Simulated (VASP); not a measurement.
# Ge2Bi2O (P-3m1) in VASP: single point with PBE

Aim: the single point of Ge2Bi2O with PBE.

All numbers are computed with VASP 6.6.1; they aren't measurements. Logs are shortened: lines on timing, memory, paths and dates and some standing lists are left out, and cuts for length are marked.

## 1. The cell of the first run

The structure is trigonal, space group P-3m1 (No. 164). Conventional cell: a = 4.239 Å, b = 4.239 Å, c = 8.074 Å, α = 90.00°, β = 90.00°, γ = 120.00°. Ge (site symmetry 3m) has 1 Ge at 2.48 Å and 1 O at 2.80 Å and 3 Bi at 2.83 Å within 3.3 Å. Bi (site symmetry 3m) has 3 O at 2.81 Å and 3 Ge at 2.83 Å and 3 Bi at 3.68 Å within 3.7 Å. Within 3.7 Å of O (site symmetry -3m) lie 2 Ge at 2.80 Å and 6 Bi at 2.81 Å.

## 2. Single point, PBE

Input file INCAR:

```
PREC = Accurate
ENCUT = 600
EDIFF = 1E-6
ISMEAR = 0
SIGMA = 0.15
LREAL = False
LASPH = True
NELM = 120
ALGO = Normal
ISIF = 2
LWAVE = False
LCHARG = False
GGA = PE
NBANDS = 40
GGA_COMPAT = False
```

Input file KPOINTS:

```
Automatic mesh
0
Gamma
  4 4 2
```

Input file POSCAR:

```
Ge2Bi2O
1.0
    4.2392737996      0.0000000000      0.0000000000
   -2.1196368998      3.6713188041      0.0000000000
    0.0000000000      0.0000000000      8.0740089630
Ge Bi O
2 2 1
Direct
    0.0000000000      0.0000000000      0.3465205261
    0.0000000000      0.0000000000      0.6534794739
    0.6666666667      0.3333333333      0.8299881055
    0.3333333333      0.6666666667      0.1700118945
    0.0000000000      0.0000000000      0.0000000000
```

Potentials or basis: VASP PAW PBE potentials, release 64 (Ge_d, Bi_d, O).

Started as:

```
$ cat potpaw_PBE.64/Ge_d/POTCAR potpaw_PBE.64/Bi_d/POTCAR potpaw_PBE.64/O/POTCAR > POTCAR
$ mpirun -np 1 vasp_std > vasp.out
```

OUTCAR:

```text
PREC = Accurate
   ENCUT = 600
   EDIFF = 1E-6
   ISMEAR = 0
   LREAL = False
   LASPH = True
   NELM = 120
   ISIF = 2
   GGA = PE

 ion  position               nearest neighbor table
   1  0.000  0.000  0.347-   2 2.48   4 2.83   4 2.83   4 2.83
   2  0.000  0.000  0.653-   1 2.48   3 2.83   3 2.83   3 2.83
   3  0.667  0.333  0.830-   5 2.81   5 2.81   5 2.81   2 2.83   2 2.83   2 2.83   4 3.68   4 3.68
                             4 3.68
   4  0.333  0.667  0.170-   5 2.81   5 2.81   5 2.81   1 2.83   1 2.83   1 2.83   3 3.68   3 3.68
                             3 3.68
   5  0.000  0.000  0.000-   3 2.81   4 2.81   3 2.81   4 2.81   3 2.81   4 2.81

  LATTYP: Found a hexagonal cell.
 ALAT       =     4.2392737996
 C/A-ratio  =     1.9045736003

  Lattice vectors:

 A1 = (   4.2392737996,   0.0000000000,   0.0000000000)
 A2 = (  -2.1196368998,   3.6713188041,   0.0000000000)
 A3 = (   0.0000000000,   0.0000000000,   8.0740089630)

Analysis of symmetry for initial positions (statically):
=====================================================================
 Subroutine PRICEL returns:
 Original cell was already a primitive cell.

 Routine SETGRP: Setting up the symmetry group for a
 hexagonal supercell.

 Subroutine GETGRP returns: Found 12 space group operations
 (whereof 12 operations were pure point group operations)
 out of a pool of 24 trial point group operations.

The static configuration has the point symmetry D_3d.

Analysis of symmetry for dynamics (positions and initial velocities):
=====================================================================
 Subroutine PRICEL returns:
 Original cell was already a primitive cell.

 Routine SETGRP: Setting up the symmetry group for a
 hexagonal supercell.

 Subroutine GETGRP returns: Found 12 space group operations
 (whereof 12 operations were pure point group operations)
 out of a pool of 24 trial point group operations.

The dynamic configuration has the point symmetry D_3d.

 Subroutine INISYM returns: Found 12 space group operations
 (whereof 12 operations are pure point group operations),
 and found     1 'primitive' translations

----------------------------------------------------------------------------------------

                                     Primitive cell

  volume of cell :     125.6617

  direct lattice vectors                    reciprocal lattice vectors
     4.239273800  0.000000000  0.000000000     0.235889458  0.136190842  0.000000000
    -2.119636900  3.671318804  0.000000000     0.000000000  0.272381684  0.000000000
     0.000000000  0.000000000  8.074008963     0.000000000  0.000000000  0.123854210

  length of vectors
     4.239273800  4.239273800  8.074008963     0.272381684  0.272381684  0.123854210

  position of ions in fractional coordinates (direct lattice)
     0.000000000  0.000000000  0.346520526
     0.000000000  0.000000000  0.653479474
     0.666666667  0.333333333  0.829988106
     0.333333333  0.666666667  0.170011894
     0.000000000  0.000000000  0.000000000

  ion indices of the primitive-cell ions
   primitive index   ion index
                 1           1
                 2           2
                 3           3
                 4           4
                 5           5

----------------------------------------------------------------------------------------

 KPOINTS: Automatic mesh

Automatic generation of k-mesh.
 Grid dimensions read from file:
 generate k-points for:    4    4    2

 Generating k-lattice:

  Cartesian coordinates                     Fractional coordinates (reciprocal lattice)
     0.058972365  0.034047711  0.000000000     0.250000000  0.000000000  0.000000000
     0.000000000  0.068095421  0.000000000     0.000000000  0.250000000  0.000000000
     0.000000000  0.000000000  0.061927105     0.000000000  0.000000000  0.500000000

  Length of vectors
     0.068095421  0.068095421  0.061927105

  Shift w.r.t. Gamma in fractional coordinates (k-lattice)
     0.000000000  0.000000000  0.000000000

 Subroutine IBZKPT returns following result:
 ===========================================

 Found      8 irreducible k-points:

 Following reciprocal coordinates:
            Coordinates               Weight
  0.000000  0.000000  0.000000      1.000000
  0.250000  0.000000  0.000000      6.000000
  0.500000  0.000000  0.000000      3.000000
  0.250000  0.250000  0.000000      6.000000
  0.000000  0.000000  0.500000      1.000000
  0.250000  0.000000  0.500000      6.000000
  0.500000  0.000000  0.500000      3.000000
  0.250000  0.250000  0.500000      6.000000
   k-points           NKPTS =      8   k-points in BZ     NKDIM =      8   number of bands    NBANDS=     40
   number of dos      NEDOS =    301   number of ions     NIONS =      5
   total plane-waves  NPLWV =  90720
   dimension x,y,z NGX =    36 NGY =   36 NGZ =   70
   dimension x,y,z NGXF=    72 NGYF=   72 NGZF=  140
   ions per type =               2   2   1
   NGX,Y,Z   is equivalent  to a cutoff of  14.12, 14.12, 14.41 a.u.
   NGXF,Y,Z  is equivalent  to a cutoff of  28.24, 28.24, 28.83 a.u.
 SYSTEM =  unknown system
   PREC   = accura    normal or accurate (medium, high low for compatibility)
   ISTART =      0    job   : 0-new  1-cont  2-samecut
   ICHARG =      2    charge: 1-file 2-atom 10-const
   ISPIN  =      1    spin polarized calculation?
   LNONCOLLINEAR =      F non collinear calculations
   LSORBIT =      F    spin-orbit coupling
   LASPH  =      T    aspherical Exc in radial PAW
   ENCUT  =  600.0 eV  44.10 Ry    6.64 a.u.   8.47  8.47 16.13*2*pi/ulx,y,z
   NELM   =    120;   NELMIN=  2; NELMDL= -5     # of ELM steps
   EDIFF  = 0.1E-05   stopping-criterion for ELM
   LREAL  =      F    real-space projection
   EDIFFG = 0.1E-04   stopping-criterion for IOM
   NSW    =      0    number of steps for IOM
   IBRION =     -1    ionic relax: 0-MD 1-quasi-New 2-CG
   NFREE  =      0    steps in history (QN), initial steepest desc. (CG)
   ISIF   =      2    stress and relaxation
   ISYM   =      2    0-nonsym 1-usesym 2-fastsym
   POTIM  = 0.5000    time-step for ionic-motion
   TEBEG  =    0.0;   TEEND  =   0.0 temperature during run
   PSTRESS=    0.0 pullay stress
   NELECT =      64.0000    total number of electrons
   NUPDOWN=      -1.0000    fix difference up-down
   EMIN   =  10.00;   EMAX   =-10.00  energy-range for DOS
   EFERMI =   0.00;   METHOD = LEGACY
   ISMEAR =     0;   SIGMA  =   0.15  broadening in eV -4-tet -1-fermi 0-gaus
   EFERMI_NEDOS =   21; number of points for ismear=-14 and -15
   IALGO  =     38    algorithm
   IMIX   =      4    mixing-type and parameters
     AMIX     =   0.40;   BMIX     =  1.00
     AMIX_MAG =   1.60;   BMIX_MAG =  1.00
  volume/ion in A,a.u.               =      25.13       169.60
  Fermi-wavevector in a.u.,A,eV,Ry     =   1.307376  2.470583 23.255519  1.709232
  Thomas-Fermi vector in A             =   2.438115
   LORBIT       =      0    0 simple, 1 ext, 2 COOP (PROOUT), +10 PAW based schemes
   GGA     = PE    functional components
   LHFCALC =     F    Hartree Fock is set to
   AEXX    =    0.0000 exact exchange contribution
   IVDW    =     0    specifies the selected vdW correction
   LEPSILON=     F    determine dielectric tensor
   LRPA    =     F    only Hartree local field effects (RPA)
 non-spin polarized calculation
 Gauss-broadening in eV      SIGMA  =   0.15
  energy-cutoff  :      600.00
  volume of cell :      125.66
 maximum number of plane-waves:      4239
 NGX is ok and might be reduce to    36

 number of electron      64.0000007 magnetization

 Free energy of the ion-electron system (eV)
  ---------------------------------------------------
  ext. energy  EPLUGINS =         0.00000000
  ---------------------------------------------------
  free energy    TOTEN  =       -20.63231512 eV

  energy without entropy =      -20.57906487  energy(sigma->0) =      -20.60569000

 E-fermi :   4.9566     XC(G=0):  -9.7418

 val. band max:        4.9407003059   @ k =   0.2500   0.0000   0.0000
 cond. band min:       4.9990724741   @ k =   0.2500   0.2500   0.0000
 fundamental gap:      0.0583721682
 Fermi energy:         4.9566319766

 k-point     1 :       0.0000    0.0000    0.0000
  band No.  band energies     occupation
      1     -19.3006      2.00000
      2     -19.2257      2.00000
      3     -19.2257      2.00000
      4     -19.1684      2.00000
      5     -19.1684      2.00000
      6     -19.1523      2.00000
[... 32 lines left out ...]
     39       8.5855      0.00000
     40      10.3151      0.00000

 k-point     2 :       0.2500    0.0000    0.0000
  band No.  band energies     occupation
      1     -19.3000      2.00000
      2     -19.2250      2.00000
      3     -19.2237      2.00000
      4     -19.1668      2.00000
      5     -19.1653      2.00000
      6     -19.1511      2.00000
[... 32 lines left out ...]
     39      10.3580      0.00000
     40      11.2785      0.00000

 k-point     3 :       0.5000    0.0000    0.0000
  band No.  band energies     occupation
      1     -19.2994      2.00000
      2     -19.2243      2.00000
      3     -19.2216      2.00000
      4     -19.1652      2.00000
      5     -19.1624      2.00000
      6     -19.1497      2.00000
[... 32 lines left out ...]
     39      11.1276      0.00000
     40      11.2365      0.00000

 k-point     4 :       0.2500    0.2500    0.0000
  band No.  band energies     occupation
      1     -19.2994      2.00000
      2     -19.2236      2.00000
      3     -19.2223      2.00000
      4     -19.1647      2.00000
      5     -19.1631      2.00000
      6     -19.1492      2.00000
[... 32 lines left out ...]
     39      10.0910      0.00000
     40      11.5658      0.00000

 k-point     5 :       0.0000    0.0000    0.5000
  band No.  band energies     occupation
      1     -19.3002      2.00000
      2     -19.2259      2.00000
      3     -19.2259      2.00000
      4     -19.1682      2.00000
      5     -19.1682      2.00000
      6     -19.1524      2.00000
[... 32 lines left out ...]
     39       8.9683      0.00000
     40       9.9195      0.00000

 k-point     6 :       0.2500    0.0000    0.5000
  band No.  band energies     occupation
      1     -19.2996      2.00000
      2     -19.2250      2.00000
      3     -19.2237      2.00000
      4     -19.1668      2.00000
      5     -19.1653      2.00000
      6     -19.1511      2.00000
[... 32 lines left out ...]
     39       9.8530      0.00000
     40      10.6332      0.00000

 k-point     7 :       0.5000    0.0000    0.5000
  band No.  band energies     occupation
      1     -19.2989      2.00000
      2     -19.2242      2.00000
      3     -19.2216      2.00000
      4     -19.1654      2.00000
      5     -19.1624      2.00000
      6     -19.1498      2.00000
[... 32 lines left out ...]
     39      10.5648      0.00000
     40      10.9514      0.00000

 k-point     8 :       0.2500    0.2500    0.5000
  band No.  band energies     occupation
      1     -19.2988      2.00000
      2     -19.2237      2.00000
      3     -19.2223      2.00000
      4     -19.1646      2.00000
      5     -19.1631      2.00000
      6     -19.1492      2.00000
[... 32 lines left out ...]
     39      10.7056      0.00000
     40      11.0504      0.00000

------------------------ aborting loop because EDIFF is reached ----------------------------------------

  FORCE on cell =-STRESS in cart. coord.  units (eV):
  Direction    XX          YY          ZZ          XY          YZ          ZX
  --------------------------------------------------------------------------------------
  -------------------------------------------------------------------------------------
  Total        0.3681385      0.3681385      0.3228236      0.0000000      0.0000000      0.0000000
  in kB        4.6937396      4.6937396      4.1159784      0.0000000      0.0000000      0.0000000
  external PRESSURE =       4.5011525 kB  Pullay stress =       0.0000000 kB

 VOLUME and BASIS-vectors are now :
 -----------------------------------------------------------------------------
  energy-cutoff  :      600.00
  volume of cell :      125.66
      direct lattice vectors                 reciprocal lattice vectors
     4.239273800  0.000000000  0.000000000     0.235889458  0.136190842  0.000000000
    -2.119636900  3.671318804  0.000000000     0.000000000  0.272381684  0.000000000
     0.000000000  0.000000000  8.074008963     0.000000000  0.000000000  0.123854210

 POSITION                                       TOTAL-FORCE (eV/Angst)
 -----------------------------------------------------------------------------------
      0.00000      0.00000      2.79781        -0.000000      0.000000      0.005206
      0.00000      0.00000      5.27620         0.000000      0.000000     -0.005206
      2.11964      1.22377      6.70133        -0.000000     -0.000000      0.032766
     -0.00000      2.44755      1.37268         0.000000      0.000000     -0.032766
      0.00000      0.00000      0.00000         0.000000      0.000000      0.000000
 -----------------------------------------------------------------------------------
    total drift:                               -0.000000      0.000000     -0.000000

  FREE ENERGIE OF THE ION-ELECTRON SYSTEM (eV)
  ---------------------------------------------------
  free  energy   TOTEN  =       -20.6323151244 eV

  energy  without entropy=      -20.5790648678  energy(sigma->0) =      -20.60569000
```

Run time: 67 s. Hardware: 1 thread of Intel Xeon 8481C, shared host; peak memory 0.3 GiB.

What came out:

* Free energy: -20.6323 eV
* Pressure: 0.5 GPa
* Largest force: 0.033 eV/Å
* Band gap on the k mesh: zero (bands 32 and 33 overlap by 1.64 eV)

Forces in eV/Å, atoms in the order of the input:
```
Ge   0.000  0.000  0.005
Ge   0.000  0.000 -0.005
Bi   0.000  0.000  0.033
Bi   0.000  0.000 -0.033
O    0.000  0.000  0.000
```

Levels at points of the mesh, in eV from the Fermi level:
```
           k point  band 29  band 30  band 31  band 32  band 33  band 34  band 35  band 36
(0.00, 0.00, 0.00)    -1.24     0.14     0.14     0.35     0.35     1.39     3.28     3.28
(0.50, 0.00, 0.00)    -2.24    -1.15    -0.73    -0.60    -0.56     1.51     2.47     3.87
(0.00, 0.00, 0.50)    -0.32    -0.32     0.48     1.09     1.18     1.18     2.24     2.24
(0.50, 0.00, 0.50)    -2.68    -1.40    -0.41     0.19     0.47     1.09     2.10     3.08
```

Caveat: the k points lie up to 0.43 Å⁻¹ apart, too coarse for converged energies and pressures of a metal; spin-orbit coupling is left out, which moves the levels of the heavy elements.

The gap in the log of VASP goes by the Fermi energy; the results here count the filled bands.